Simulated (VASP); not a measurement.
Write the native input for VASP 6.6.1 that does the following.

- Task: relaxation of cell and atoms
- Functional: r2SCAN
- Potentials or basis: VASP PAW PBE potentials, release 64 (W_sv, Se)
- Cutoff: 600 eV
- k mesh: 10 × 10 × 2
- Occupations: fermi-dirac, width 0.1 eV
- Spin: no spin polarisation
- Dipole correction: no
- Further INCAR settings: ALGO = Normal; EDIFF = 1e-06; IBRION = 2; EDIFFG = -0.002; NSW = 100; ISIF = 3

Crystal: WSe2.

```
CELL_PARAMETERS angstrom
3.29000 0.00000 0.00000
-1.64500 2.84922 0.00000
0.00000 0.00000 12.97000
ATOMIC_POSITIONS crystal
W 0.33333 0.66667 0.25000
W 0.66667 0.33333 0.75000
Se 0.33333 0.66667 0.62100
Se 0.66667 0.33333 0.12100
Se 0.33333 0.66667 0.87900
Se 0.66667 0.33333 0.37900
```

These files were run (other wordings do the same):

POSCAR

```
WSe2
1.0
    3.2900000000      0.0000000000      0.0000000000
   -1.6450000000      2.8492235785      0.0000000000
    0.0000000000      0.0000000000     12.9700000000
W Se
2 4
Direct
    0.3333333333      0.6666666667      0.2500000000
    0.6666666667      0.3333333333      0.7500000000
    0.3333333333      0.6666666667      0.6210000000
    0.6666666667      0.3333333333      0.1210000000
    0.3333333333      0.6666666667      0.8790000000
    0.6666666667      0.3333333333      0.3790000000
```

INCAR.step1

```
PREC = Accurate ; ENCUT = 600
ISMEAR = -1 ; SIGMA = 0.1
LREAL = F ; LASPH = T
NELM = 100 ; GGA = PE
ALGO = Normal ; EDIFF = 1E-4
LWAVE = T ; LCHARG = F
```

INCAR.step2

```
PREC = Accurate ; ENCUT = 600
EDIFF = 1E-6 ; ISMEAR = -1
SIGMA = 0.1 ; LREAL = F
LASPH = T ; NELM = 100
ALGO = Normal ; ISIF = 3
LWAVE = F ; LCHARG = F
METAGGA = R2SCAN ; LMIXTAU = T
IBRION = 2 ; NSW = 100
EDIFFG = -0.002 ; ISTART = 1
```

KPOINTS

```
Automatic mesh
0
Gamma
  10 10 2
```

Potentials or basis: VASP PAW PBE potentials, release 64 (W_sv, Se).

Command:

```sh
$ cat potpaw_PBE.64/W_sv/POTCAR potpaw_PBE.64/Se/POTCAR > POTCAR
$ cp INCAR.step1 INCAR
$ mpirun -np 1 vasp_std > vasp.out
$ cp INCAR.step2 INCAR
$ mpirun -np 1 vasp_std > vasp.out
```

Results of the run:

- Relaxed volume: 21.77 Å³/atom
- Relaxed cell: a = 3.318 Å, b = 3.318 Å, c = 13.705 Å, α = 90.00°, β = 90.00°, γ = 120.00°
- Space group after relaxing (to 0.1 Å): P6_3/mmc (No. 194)
- Energy gained by relaxing: 9.9 meV/atom
- Ionic steps: 33
- Pressure after relaxing: 0.0 GPa
- Band gap on the k mesh: 1.37 eV (least direct gap 1.87 eV)

Caveat: the PAW data sets were made with another functional, which shifts forces and pressure a little; spin-orbit coupling is left out, which moves the levels of the heavy elements.

Run time: 90 min on 1 thread of Intel(R) Xeon(R) 6975P-C (Granite Rapids), on a shared host, peak memory 0.39 GiB.
